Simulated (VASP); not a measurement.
HSe12:

```
Se H
1.0
     8.13248    0.00000    0.00000
    -4.06624    7.04294    0.00000
     0.00000    0.00000    5.12748
Se H
12 1
Direct
  0.12378 0.00000 0.33333
  0.12378 0.50000 0.33333
  0.62378 0.00000 0.33333
  0.62378 0.50000 0.33333
  0.50000 0.12378 0.66667
  0.50000 0.62378 0.66667
  0.00000 0.12378 0.66667
  0.00000 0.62378 0.66667
  0.37622 0.37622 0.00000
  0.37622 0.87622 0.00000
  0.87622 0.37622 0.00000
  0.87622 0.87622 0.00000
  0.50000 0.19444 0.16667
```

* Program: VASP 6.6.1
* Task: relaxation of cell and atoms
* Functional: PBE
* Dispersion: D3(BJ)
* Potentials or basis: VASP PAW PBE potentials, release 64 (Se, H)
* Cutoff: 600 eV
* k mesh: 3 × 3 × 4
* Occupations: gaussian, width 0.1 eV
* Spin: no spin polarisation

At the start: pressure 0.5 GPa; volume 22.59 Å³/atom.

**Question.** Where does the relaxation end?

**Answer.** Over 32 steps the energy falls by 21.8 meV/atom and the volume is 22.99 Å³/atom (+1.7 %); space group C2 (No. 5, to 0.1 Å) before and after.

The path:
```csv
step,energy change (eV),largest force (eV/Å),pressure (GPa),volume (Å³)
1,0.0000,0.5347,0.51,293.68
2,-0.0264,0.2731,-0.48,296.77
3,-0.0273,0.2832,-0.70,297.48
4,-0.0503,0.3201,-0.42,295.82
5,-0.0678,0.3648,0.16,292.79
6,-0.0915,0.3808,0.11,292.22
7,-0.1209,0.3106,0.10,290.48
8,-0.1466,0.2910,0.05,291.09
9,-0.1672,0.3743,-0.01,292.10
10,-0.1841,0.3606,0.03,292.35
11,-0.2157,0.2624,0.25,293.09
12,-0.2173,0.2711,0.34,293.36
13,-0.2326,0.2208,0.13,294.92
14,-0.2444,0.1669,-0.25,297.97
15,-0.2560,0.1422,0.07,297.21
16,-0.2600,0.1497,0.39,296.46
17,-0.2683,0.1193,0.05,297.97
18,-0.2697,0.1025,-0.16,298.92
19,-0.2731,0.0896,-0.06,298.58
20,-0.2754,0.0744,0.10,298.08
21,-0.2755,0.0812,0.13,297.98
22,-0.2777,0.0656,-0.06,298.74
23,-0.2781,0.0739,-0.17,299.21
24,-0.2799,0.0549,-0.05,298.83
25,-0.2806,0.0560,0.05,298.50
26,-0.2806,0.0606,0.07,298.42
27,-0.2816,0.0382,0.01,298.68
28,-0.2820,0.0604,-0.11,299.12
29,-0.2821,0.0478,-0.07,299.00
30,-0.2828,0.0351,0.03,298.65
31,-0.2829,0.0385,0.06,298.53
32,-0.2835,0.0228,-0.02,298.82
```

Final structure:
```yaml
crystal:
  lattice:
    - [8.05654, -0.17124, 0.03814]
    - [-4.17657, 7.23402, 0.00000]
    - [0.02465, 0.01423, 5.19112]
  atoms:
    - { symbol: Se, position: [0.11704, 0.98769, 0.33721] }
    - { symbol: Se, position: [0.12958, 0.49994, 0.32902] }
    - { symbol: Se, position: [0.62721, 0.99143, 0.33464] }
    - { symbol: Se, position: [0.62451, 0.49402, 0.34176] }
    - { symbol: Se, position: [0.50000, 0.10587, 0.66667] }
    - { symbol: Se, position: [0.50000, 0.63209, 0.66667] }
    - { symbol: Se, position: [0.00284, 0.11812, 0.66583] }
    - { symbol: Se, position: [0.99716, 0.61528, 0.66751] }
    - { symbol: Se, position: [0.37549, 0.36951, 0.99157] }
    - { symbol: Se, position: [0.37279, 0.86421, 0.99869] }
    - { symbol: Se, position: [0.88296, 0.37065, 0.99612] }
    - { symbol: Se, position: [0.87042, 0.87036, 0.00431] }
    - { symbol: H, position: [0.50000, 0.27526, 0.16667] }
```

Caveat: an odd number of electrons without spin polarisation forces a metal; a magnetic or distorted state may lie lower.

Time and hardware: the PBE+D3(BJ) cell relaxation behind this (13 atoms in its input) took 53 min of wall time on one MPI rank of AMD EPYC 9R45 (Zen 5). Command: `mpirun -np 1 vasp_std > vasp.out`. The host was shared with other jobs.
